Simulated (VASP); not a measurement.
# Zr2B (R3m) in VASP: relaxation of cell and atoms with PBE

Aim: the relaxation of cell and atoms of Zr2B with PBE.

All numbers are computed with VASP 6.6.1; they aren't measurements. Logs are shortened: lines on timing, memory, paths and dates and some standing lists are left out, and cuts for length are marked.

## 1. The cell of the first run

It takes space group R3m (No. 160, trigonal). Conventional cell: a = 3.429 Å, b = 3.429 Å, c = 16.242 Å, α = 90.00°, β = 90.00°, γ = 120.00°. Within 3.5 Å of Zr (site symmetry 3m) lie 3 B at 2.43 Å and 10 Zr at 2.83 to 3.43 Å. Zr (site symmetry 3m) has 3 B at 2.44 Å and 10 Zr at 2.83 to 3.43 Å within 3.5 Å. Within 3.2 Å of B (site symmetry 3m) lie 6 Zr at 2.43 to 2.44 Å.

## 2. Relaxation of cell and atoms, PBE

INCAR

```
PREC = Accurate
ENCUT = 600
EDIFF = 1E-6
ISMEAR = 0
SIGMA = 0.1
LREAL = False
LASPH = True
NELM = 100
ALGO = Normal
ISIF = 3
LWAVE = False
LCHARG = False
GGA = PE
IBRION = 2
NSW = 100
EDIFFG = -0.01
```

KPOINTS

```
regular mesh
0
Gamma
  15 15 15
```

POSCAR

```
Zr2B
1.0
    1.7144463061      0.9898360364      5.4140386341
   -1.7144463061      0.9898360364      5.4140386341
    0.0000000000     -1.9796720727      5.4140386341
Zr B
2 1
Direct
    0.2461528828      0.2461528828      0.2461528828
    0.4205868625      0.4205868625      0.4205868625
    0.9999602547      0.9999602547      0.9999602547
```

Potentials or basis: VASP PAW PBE potentials, release 64 (Zr_sv, B).

Command:

```
$ cat potpaw_PBE.64/Zr_sv/POTCAR potpaw_PBE.64/B/POTCAR > POTCAR
$ mpirun -np 1 vasp_std > vasp.out
```

OUTCAR:

```text
PREC = Accurate
   ENCUT = 600
   EDIFF = 1E-6
   ISMEAR = 0
   LREAL = False
   LASPH = True
   NELM = 100
   ISIF = 3
   GGA = PE
   IBRION = 2
   NSW = 100
   EDIFFG = -0.01

 ion  position               nearest neighbor table
   1  0.246  0.246  0.246-   3 2.43   3 2.43   3 2.43   2 2.83   2 3.25   2 3.25   2 3.25
   2  0.421  0.421  0.421-   3 2.44   3 2.44   3 2.44   1 2.83   1 3.25   1 3.25   1 3.25
   3  1.000  1.000  1.000-   1 2.43   1 2.43   1 2.43   2 2.44   2 2.44   2 2.44

  LATTYP: Found a trigonal (rhomboedric) cell.
 ALAT       =     5.7646262539
 COS(alpha) =     0.8230968927

  Lattice vectors:

 A1 = (   1.7144463061,   0.9898360364,   5.4140386341)
 A2 = (  -1.7144463061,   0.9898360364,   5.4140386341)
 A3 = (   0.0000000000,  -1.9796720727,   5.4140386341)

Analysis of symmetry for initial positions (statically):
=====================================================================
 Subroutine PRICEL returns:
 Original cell was already a primitive cell.

 Routine SETGRP: Setting up the symmetry group for a
 trigonal (rhombohedral) supercell.

 Subroutine GETGRP returns: Found  6 space group operations
 (whereof  6 operations were pure point group operations)
 out of a pool of 12 trial point group operations.

The static configuration has the point symmetry C_3v.

Analysis of symmetry for dynamics (positions and initial velocities):
=====================================================================
 Subroutine PRICEL returns:
 Original cell was already a primitive cell.

 Routine SETGRP: Setting up the symmetry group for a
 trigonal (rhombohedral) supercell.

 Subroutine GETGRP returns: Found  6 space group operations
 (whereof  6 operations were pure point group operations)
 out of a pool of 12 trial point group operations.

The dynamic configuration has the point symmetry C_3v.

 Subroutine INISYM returns: Found  6 space group operations
 (whereof  6 operations are pure point group operations),
 and found     1 'primitive' translations

----------------------------------------------------------------------------------------

                                     Primitive cell

  volume of cell :      55.1264

  direct lattice vectors                    reciprocal lattice vectors
     1.714446306  0.989836036  5.414038634     0.291639346  0.168378055  0.061568333
    -1.714446306  0.989836036  5.414038634    -0.291639346  0.168378055  0.061568333
     0.000000000 -1.979672073  5.414038634     0.000000000 -0.336756110  0.061568333

[... 98 lines left out ...]
   EMIN   =  10.00;   EMAX   =-10.00  energy-range for DOS
   EFERMI =   0.00;   METHOD = LEGACY
   ISMEAR =     0;   SIGMA  =   0.10  broadening in eV -4-tet -1-fermi 0-gaus
   EFERMI_NEDOS =   21; number of points for ismear=-14 and -15
   IALGO  =     38    algorithm
   IMIX   =      4    mixing-type and parameters
     AMIX     =   0.40;   BMIX     =  1.00
     AMIX_MAG =   1.60;   BMIX_MAG =  1.00
  volume/ion in A,a.u.               =      18.38       124.00
  Fermi-wavevector in a.u.,A,eV,Ry     =   1.290455  2.438606 22.657427  1.665274
  Thomas-Fermi vector in A             =   2.422285
   LORBIT       =      0    0 simple, 1 ext, 2 COOP (PROOUT), +10 PAW based schemes
   GGA     = PE    functional components
   LHFCALC =     F    Hartree Fock is set to
   AEXX    =    0.0000 exact exchange contribution
   IVDW    =     0    specifies the selected vdW correction
   LEPSILON=     F    determine dielectric tensor
   LRPA    =     F    only Hartree local field effects (RPA)
 conjugate gradient relaxation of ions
 non-spin polarized calculation
 Gauss-broadening in eV      SIGMA  =   0.10
  energy-cutoff  :      600.00
  volume of cell :       55.13
 maximum number of plane-waves:      1861
 NGX is ok and might be reduce to    48
   NGX = 23   NGY = 23   NGZ = 23

--------------------------------------- Ionic step        1  -------------------------------------------

 number of electron      27.0000000 magnetization

 Free energy of the ion-electron system (eV)
  ---------------------------------------------------
  ext. energy  EPLUGINS =         0.00000000
  ---------------------------------------------------
  free energy    TOTEN  =       -23.61430793 eV

  energy without entropy =      -23.59768619  energy(sigma->0) =      -23.60599706

------------------------ aborting loop because EDIFF is reached ----------------------------------------

  FORCE on cell =-STRESS in cart. coord.  units (eV):
  Direction    XX          YY          ZZ          XY          YZ          ZX
  --------------------------------------------------------------------------------------
  -------------------------------------------------------------------------------------
  Total        0.0452882      0.0452882      0.0147504      0.0000000      0.0000000      0.0000000
  in kB        1.3162437      1.3162437      0.4287013      0.0000000      0.0000000      0.0000000
  external PRESSURE =       1.0203962 kB  Pullay stress =       0.0000000 kB
[... 135 lines left out ...]
--------------------------------------- Ionic step        5  -------------------------------------------

 number of electron      27.0000000 magnetization

 Free energy of the ion-electron system (eV)
  ---------------------------------------------------
  ext. energy  EPLUGINS =         0.00000000
  ---------------------------------------------------
  free energy    TOTEN  =       -23.61435342 eV

  energy without entropy =      -23.59768434  energy(sigma->0) =      -23.60601888

 E-fermi :   7.9532     XC(G=0): -11.0186

 val. band max:        7.9529285601   @ k =  -0.2000   0.0667   0.0667
 cond. band min:       7.9544544019   @ k =   0.2000   0.2000   0.0667
 fundamental gap:      0.0015258417
 Fermi energy:         7.9531902274

 k-point     1 :       0.0000    0.0000    0.0000
  band No.  band energies     occupation
      1     -40.5394      2.00000
      2     -40.3495      2.00000
      3     -19.1224      2.00000
      4     -18.3660      2.00000
      5     -18.3660      2.00000
      6     -18.2429      2.00000
[... 457 lines left out ...]
      4     -18.4907      2.00000
      5     -18.4129      2.00000
      6     -18.3547      2.00000
[... 9 lines left out ...]
     16       9.3303      0.00000
     17       9.9738      0.00000

 [... further k-points ...]

------------------------ aborting loop because EDIFF is reached ----------------------------------------

  FORCE on cell =-STRESS in cart. coord.  units (eV):
  Direction    XX          YY          ZZ          XY          YZ          ZX
  --------------------------------------------------------------------------------------
  -------------------------------------------------------------------------------------
  Total        0.0008304      0.0008304      0.0005347      0.0000000      0.0000000      0.0000000
  in kB        0.0241147      0.0241147      0.0155272      0.0000000      0.0000000      0.0000000
  external PRESSURE =       0.0212522 kB  Pullay stress =       0.0000000 kB
[... 18 lines left out ...]
  FREE ENERGIE OF THE ION-ELECTRON SYSTEM (eV)
  ---------------------------------------------------
  free  energy   TOTEN  =       -23.6143534166 eV

  energy  without entropy=      -23.5976843387  energy(sigma->0) =      -23.60601888

 reached required accuracy - stopping structural energy minimisation
```

CONTCAR:

```text
Zr2B
   1.00000000000000
     1.7153221264500005    0.9903416915148898    5.4131292514123190
    -1.7153221264500005    0.9903416915148898    5.4131292514123190
     0.0000000000000000   -1.9806833829297452    5.4131292514123217
  Zr              B
     2     1
Direct
     0.2461160361084309    0.2461160361084309    0.2461160361084309
     0.4205359271561227    0.4205359271561227    0.4205359271561227
     0.0000480367354452    0.0000480367354452    0.0000480367354452

  0.00000000E+00  0.00000000E+00  0.00000000E+00
  0.00000000E+00  0.00000000E+00  0.00000000E+00
  0.00000000E+00  0.00000000E+00  0.00000000E+00
```

Wall time 19 min (1 thread of Intel Xeon Platinum 8559C (Emerald Rapids), shared host); peak memory 0.61 GiB.

Results:

```yaml
Free_energy: -23.6144 eV
Relaxed_volume: 18.39 Å³/atom
Relaxed_cell: a = 5.764 Å, b = 5.764 Å, c = 5.764 Å, α = 34.63°, β = 34.63°, γ = 34.63°
Space_group_after_relaxing_to_0.1_Å: R3m (No. 160)
Energy_gained_by_relaxing: 0.0 meV/atom
Ionic_steps: 5
Pressure_after_relaxing: 0.0 GPa
Largest_force_after_relaxing: 0.005 eV/Å
Band_gap_on_the_k_mesh: zero (an odd number of electrons rules out a gap without spin polarisation)
```

Forces in eV/Å, atoms in the order of the input:
```
Zr   0.000  0.000 -0.004
Zr   0.000  0.000 -0.001
B    0.000  0.000  0.005
```

Final structure:
```
Zr B
1.0
     1.71532    0.99034    5.41313
    -1.71532    0.99034    5.41313
     0.00000   -1.98068    5.41313
Zr B
2 1
Direct
  0.24612 0.24612 0.24612
  0.42054 0.42054 0.42054
  0.00005 0.00005 0.00005
```

Levels at points of the mesh, in eV from the Fermi level:
| k point | band 10 | band 11 | band 12 | band 13 | band 14 | band 15 | band 16 | band 17 |
| --- | --- | --- | --- | --- | --- | --- | --- | --- |
| (0.00, 0.00, 0.00) | -3.34 | -1.08 | -0.71 | -0.71 | 0.00 | 1.15 | 1.15 | 2.19 |
